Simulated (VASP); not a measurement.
# BaAs7 (Pm-3m) in VASP: single point with PBE

Aim: the single point of BaAs7 with PBE.

Everything below comes from runs of VASP 6.6.1. Logs are shortened: lines on timing, memory, paths and dates and some standing lists are left out, and cuts for length are marked.

## Step 1: The cell of the first run

The structure is cubic, space group Pm-3m (No. 221). Conventional cell: a = 5.849 Å, b = 5.849 Å, c = 5.849 Å, α = 90.00°, β = 90.00°, γ = 90.00°. Ba (site symmetry m-3m) has 6 As at 2.05 Å within 2.7 Å. As (site symmetry 4mm) has 1 As at 1.74 Å and 1 Ba at 2.05 Å within 2.3 Å. As (site symmetry m-3m) has 24 As at 4.23 Å and 8 Ba at 5.07 Å within 5.5 Å.

The cell was generated, and may not be a known phase.

## Step 2: Single point, PBE

INCAR

```
ALGO = Normal
EDIFF = 1E-6
ENCUT = 500
GGA = PE
GGA_COMPAT = False
ISIF = 2
ISMEAR = 0
LASPH = True
LCHARG = False
LREAL = False
LWAVE = False
NBANDS = 32
NELM = 120
PREC = Accurate
SIGMA = 0.1
```

KPOINTS

```
k-points
0
Gamma
  4 4 4
```

POSCAR

```
BaAs7
1.0
    5.8491550000      0.0000000000      0.0000000000
    0.0000000000      5.8491550000      0.0000000000
    0.0000000000      0.0000000000      5.8491550000
Ba As
1 7
Direct
    0.5000000000      0.5000000000      0.5000000000
    0.1487866900      0.5000000000      0.5000000000
    0.8512133100      0.5000000000      0.5000000000
    0.5000000000      0.1487866900      0.5000000000
    0.5000000000      0.8512133100      0.5000000000
    0.5000000000      0.5000000000      0.1487866900
    0.5000000000      0.5000000000      0.8512133100
    0.0000000000      0.0000000000      0.0000000000
```

Potentials or basis: VASP PAW PBE potentials, release 64 (Ba_sv, As).

Command:

```bash
$ cat potpaw_PBE.64/Ba_sv/POTCAR potpaw_PBE.64/As/POTCAR > POTCAR
$ mpirun -np 1 vasp_std > vasp.out
```

OUTCAR:

```text
EDIFF = 1E-6
   ENCUT = 500
   GGA = PE
   ISIF = 2
   ISMEAR = 0
   LASPH = True
   LREAL = False
   NELM = 120
   PREC = Accurate

 ion  position               nearest neighbor table
   1  0.500  0.500  0.500-   2 2.05   3 2.05   4 2.05   5 2.05   6 2.05   7 2.05   2 3.79   4 3.79
                             6 3.79   7 3.79   5 3.79   3 3.79
   2  0.149  0.500  0.500-   3 1.74   1 2.05   4 2.91   5 2.91   6 2.91   7 2.91   1 3.79
   3  0.851  0.500  0.500-   2 1.74   1 2.05   4 2.91   5 2.91   6 2.91   7 2.91   1 3.79
   4  0.500  0.149  0.500-   5 1.74   1 2.05   3 2.91   2 2.91   6 2.91   7 2.91   1 3.79
   5  0.500  0.851  0.500-   4 1.74   1 2.05   3 2.91   2 2.91   6 2.91   7 2.91   1 3.79
   6  0.500  0.500  0.149-   7 1.74   1 2.05   3 2.91   4 2.91   5 2.91   2 2.91   1 3.79
   7  0.500  0.500  0.851-   6 1.74   1 2.05   3 2.91   4 2.91   5 2.91   2 2.91   1 3.79
   8  0.000  0.000  0.000-

  LATTYP: Found a simple cubic cell.
 ALAT       =     5.8491550000

  Lattice vectors:

 A1 = (   5.8491550000,   0.0000000000,   0.0000000000)
 A2 = (   0.0000000000,   5.8491550000,   0.0000000000)
 A3 = (   0.0000000000,   0.0000000000,   5.8491550000)

Analysis of symmetry for initial positions (statically):
=====================================================================
 Subroutine PRICEL returns:
 Original cell was already a primitive cell.

 Routine SETGRP: Setting up the symmetry group for a
 simple cubic supercell.

 Subroutine GETGRP returns: Found 48 space group operations
 (whereof 48 operations were pure point group operations)
 out of a pool of 48 trial point group operations.

The static configuration has the point symmetry O_h .

Analysis of symmetry for dynamics (positions and initial velocities):
=====================================================================
 Subroutine PRICEL returns:
 Original cell was already a primitive cell.

 Routine SETGRP: Setting up the symmetry group for a
 simple cubic supercell.

 Subroutine GETGRP returns: Found 48 space group operations
 (whereof 48 operations were pure point group operations)
 out of a pool of 48 trial point group operations.

The dynamic configuration has the point symmetry O_h .

 Subroutine INISYM returns: Found 48 space group operations
 (whereof 48 operations are pure point group operations),
 and found     1 'primitive' translations

----------------------------------------------------------------------------------------
[... 96 lines left out ...]
   ISIF   =      2    stress and relaxation
   ISYM   =      2    0-nonsym 1-usesym 2-fastsym
   POTIM  = 0.5000    time-step for ionic-motion
   TEBEG  =    0.0;   TEEND  =   0.0 temperature during run
   PSTRESS=    0.0 pullay stress
   NELECT =      45.0000    total number of electrons
   NUPDOWN=      -1.0000    fix difference up-down
   EMIN   =  10.00;   EMAX   =-10.00  energy-range for DOS
   EFERMI =   0.00;   METHOD = LEGACY
   ISMEAR =     0;   SIGMA  =   0.10  broadening in eV -4-tet -1-fermi 0-gaus
   EFERMI_NEDOS =   21; number of points for ismear=-14 and -15
   IALGO  =     38    algorithm
   IMIX   =      4    mixing-type and parameters
     AMIX     =   0.40;   BMIX     =  1.00
     AMIX_MAG =   1.60;   BMIX_MAG =  1.00
  volume/ion in A,a.u.               =      25.01       168.81
  Fermi-wavevector in a.u.,A,eV,Ry     =   0.995526  1.881271 13.484349  0.991072
  Thomas-Fermi vector in A             =   2.127552
   LORBIT       =      0    0 simple, 1 ext, 2 COOP (PROOUT), +10 PAW based schemes
   GGA     = PE    functional components
   LHFCALC =     F    Hartree Fock is set to
   AEXX    =    0.0000 exact exchange contribution
   IVDW    =     0    specifies the selected vdW correction
   LEPSILON=     F    determine dielectric tensor
   LRPA    =     F    only Hartree local field effects (RPA)
 non-spin polarized calculation
 Gauss-broadening in eV      SIGMA  =   0.10
  energy-cutoff  :      500.00
  volume of cell :      200.11
 maximum number of plane-waves:      5112
 NGX is ok and might be reduce to    48

 number of electron      44.9999997 magnetization

 Free energy of the ion-electron system (eV)
  ---------------------------------------------------
  ext. energy  EPLUGINS =         0.00000000
  ---------------------------------------------------
  free energy    TOTEN  =        22.91930886 eV

  energy without entropy =       22.98588387  energy(sigma->0) =       22.95259637

 E-fermi :   3.6771     XC(G=0):  -8.8412

 val. band max:        3.6670359110   @ k =   0.5000   0.2500   0.0000
 cond. band min:       3.7443354644   @ k =   0.5000   0.2500   0.0000
 fundamental gap:      0.0772995534
 Fermi energy:         3.6770976682

 k-point     1 :       0.0000    0.0000    0.0000
  band No.  band energies     occupation
      1     -27.9903      2.00000
      2     -15.6976      2.00000
      3     -15.6976      2.00000
      4     -15.6976      2.00000
      5     -11.7793      2.00000
      6     -11.7793      2.00000
[... 339 lines left out ...]
     31       7.5875      0.00000
     32       7.5875      0.00000

------------------------ aborting loop because EDIFF is reached ----------------------------------------

  FORCE on cell =-STRESS in cart. coord.  units (eV):
  Direction    XX          YY          ZZ          XY          YZ          ZX
  --------------------------------------------------------------------------------------
  -------------------------------------------------------------------------------------
  Total      126.6159493    126.6159493    126.6159493     -0.0000000     -0.0000000      0.0000000
  in kB     1013.7237173   1013.7237173   1013.7237173     -0.0000000     -0.0000000      0.0000000
  external PRESSURE =    1013.7237173 kB  Pullay stress =       0.0000000 kB

 VOLUME and BASIS-vectors are now :
 -----------------------------------------------------------------------------
  energy-cutoff  :      500.00
  volume of cell :      200.11
      direct lattice vectors                 reciprocal lattice vectors
     5.849155000  0.000000000  0.000000000     0.170964866  0.000000000  0.000000000
     0.000000000  5.849155000  0.000000000     0.000000000  0.170964866  0.000000000
     0.000000000  0.000000000  5.849155000     0.000000000  0.000000000  0.170964866

 POSITION                                       TOTAL-FORCE (eV/Angst)
 -----------------------------------------------------------------------------------
      2.92458      2.92458      2.92458         0.000000      0.000000      0.000000
      0.87028      2.92458      2.92458         4.584065      0.000000     -0.000000
      4.97888      2.92458      2.92458        -4.584065     -0.000000      0.000000
      2.92458      0.87028      2.92458         0.000000      4.584065     -0.000000
      2.92458      4.97888      2.92458         0.000000     -4.584065     -0.000000
      2.92458      2.92458      0.87028         0.000000      0.000000      4.584065
      2.92458      2.92458      4.97888        -0.000000     -0.000000     -4.584065
      0.00000      0.00000      0.00000         0.000000      0.000000      0.000000
 -----------------------------------------------------------------------------------
    total drift:                                0.000000     -0.000000      0.000000

  FREE ENERGIE OF THE ION-ELECTRON SYSTEM (eV)
  ---------------------------------------------------
  free  energy   TOTEN  =        22.9193088575 eV

  energy  without entropy=       22.9858838737  energy(sigma->0) =       22.95259637
```

OSZICAR:

```text
N       E                     dE             d eps       ncg     rms          rms(c)
DAV:   1     0.343713066702E+03    0.34371E+03   -0.18134E+04   640   0.114E+03
DAV:   2     0.405884546773E+02   -0.30312E+03   -0.29160E+03   864   0.228E+02
DAV:   3     0.153818401497E+02   -0.25207E+02   -0.24319E+02   872   0.652E+01
DAV:   4     0.141387649986E+02   -0.12431E+01   -0.12375E+01  1000   0.115E+01
DAV:   5     0.141238773887E+02   -0.14888E-01   -0.14881E-01   840   0.129E+00    0.502E+01
DAV:   6     0.150525474685E+02    0.92867E+00   -0.47823E+01   720   0.172E+01    0.334E+01
DAV:   7     0.225906764480E+02    0.75381E+01   -0.14348E+01   680   0.107E+01    0.262E+01
DAV:   8     0.225053655380E+02   -0.85311E-01   -0.68697E+00   704   0.570E+00    0.679E+00
DAV:   9     0.225423418215E+02    0.36976E-01   -0.63692E+00   808   0.301E+00    0.350E+00
DAV:  10     0.227771225643E+02    0.23478E+00   -0.37180E+00   768   0.186E+00    0.263E+00
DAV:  11     0.229176656594E+02    0.14054E+00   -0.29210E-01   760   0.815E-01    0.405E-01
DAV:  12     0.229141491687E+02   -0.35165E-02   -0.44910E-03   784   0.190E-01    0.544E-01
DAV:  13     0.229182665088E+02    0.41173E-02   -0.43702E-02   768   0.191E-01    0.246E-01
DAV:  14     0.229191377828E+02    0.87127E-03   -0.63642E-03   792   0.105E-01    0.101E-01
DAV:  15     0.229193110804E+02    0.17330E-03   -0.67962E-04   768   0.321E-02    0.110E-02
DAV:  16     0.229193070791E+02   -0.40013E-05   -0.12776E-05   720   0.101E-02    0.114E-02
DAV:  17     0.229193087484E+02    0.16693E-05   -0.10387E-05   608   0.426E-03    0.490E-03
DAV:  18     0.229193088575E+02    0.10907E-06   -0.28136E-06   480   0.229E-03
   1 F= 0.22919309E+02 E0= 0.22952596E+02  d E =-.665750E-01
```

stdout:

```text
POSCAR found type information on POSCAR BaAs
 POSCAR found :  2 types and       8 ions
 scaLAPACK will be used
 LDA part: xc-table for (Slater+PW92), standard interpolation
 POSCAR, INCAR and KPOINTS ok, starting setup
 FFT: planning ... GRIDC
 FFT: planning ... GRID_SOFT
 FFT: planning ... GRID
 WAVECAR not read
 entering main loop
```

Wall time 3.1 min (1 thread of Intel Xeon 8481C, shared host); peak memory 0.33 GiB.

What came out:

```
Free energy            : 22.9193 eV
Pressure               : 101.4 GPa
Largest force          : 4.584 eV/Å
Band gap on the k mesh : zero (an odd number of electrons rules out a gap without spin polarisation)
```

Forces on the atoms (eV/Å):
```
Ba   0.000  0.000  0.000
As   4.584  0.000  0.000
As  -4.584  0.000  0.000
As   0.000  4.584  0.000
As   0.000 -4.584  0.000
As   0.000  0.000  4.584
As   0.000  0.000 -4.584
As   0.000  0.000  0.000
```

Levels at points of the mesh, in eV from the Fermi level:
```csv
k point,band 19,band 20,band 21,band 22,band 23,band 24,band 25,band 26,band 27,band 28
"(0.00, 0.00, 0.00)",-3.90,-3.02,-3.02,-3.02,-2.43,0.25,0.25,0.25,3.78,3.78
"(0.50, 0.00, 0.00)",-3.12,-3.12,-0.40,-0.30,-0.30,0.21,0.21,0.74,0.74,3.28
"(0.50, 0.50, 0.00)",-0.34,-0.25,-0.25,-0.04,-0.04,0.54,0.70,0.70,0.99,2.09
"(0.50, 0.50, 0.50)",-0.26,-0.26,-0.07,-0.07,-0.07,0.80,0.80,0.80,2.70,2.70
```

Caveat: the cell stands under pressure; spin-orbit coupling is left out, which moves the levels of the heavy elements; an odd number of electrons without spin polarisation forces a metal; a magnetic or distorted state may lie lower.

The gap in the log of VASP goes by the Fermi energy; the results here count the filled bands.